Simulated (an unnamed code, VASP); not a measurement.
# SnW3: VASP beside the unnamed code

```
W Sn
1.0
     4.05135    0.00000    0.00000
     0.00000    4.05135    0.00000
     0.00000    0.00000    4.05135
W Sn
3 1
Direct
  0.00000 0.50000 0.50000
  0.50000 0.51975 0.00000
  0.50000 0.00000 0.50000
  0.00000 0.00000 0.00000
```

Alike in both runs: task single point; functional PBEsol; k mesh 8 × 8 × 8; occupations gaussian, width 0.05 eV; no spin polarisation.

|  | VASP | unnamed code |
| --- | --- | --- |
| version | VASP 6.6.1 | unnamed code |
| potentials or method | VASP PAW PBE potentials, release 64 (W_sv, Sn_d), cutoff 520 eV | scalar-relativistic, plane waves, PAW |
| valence electrons in the cell | 56 | 56 |

VASP gave:

```
gap on the k mesh at the Fermi level (eV)                     : none
pressure (GPa)                                                : 0.7
traceless stress, the component that is largest in VASP (GPa) : 0.13
rms of the force components (eV/Å)                            : 0.253
```

Problem. What did the unnamed code give for the same quantities?

Solution. gap on the k mesh at the Fermi level (eV): none; pressure (GPa): 0.4; traceless stress, the component that is largest in VASP (GPa): 0.14; rms of the force components (eV/Å): 0.252.

VASP's potentials were made for PBE, not for PBEsol. Atom by atom the forces differ by 0.002 eV/Å (rms over components). A gap of «none» marks a metal or a gap that the smearing closes.

Spin-orbit coupling is off throughout.
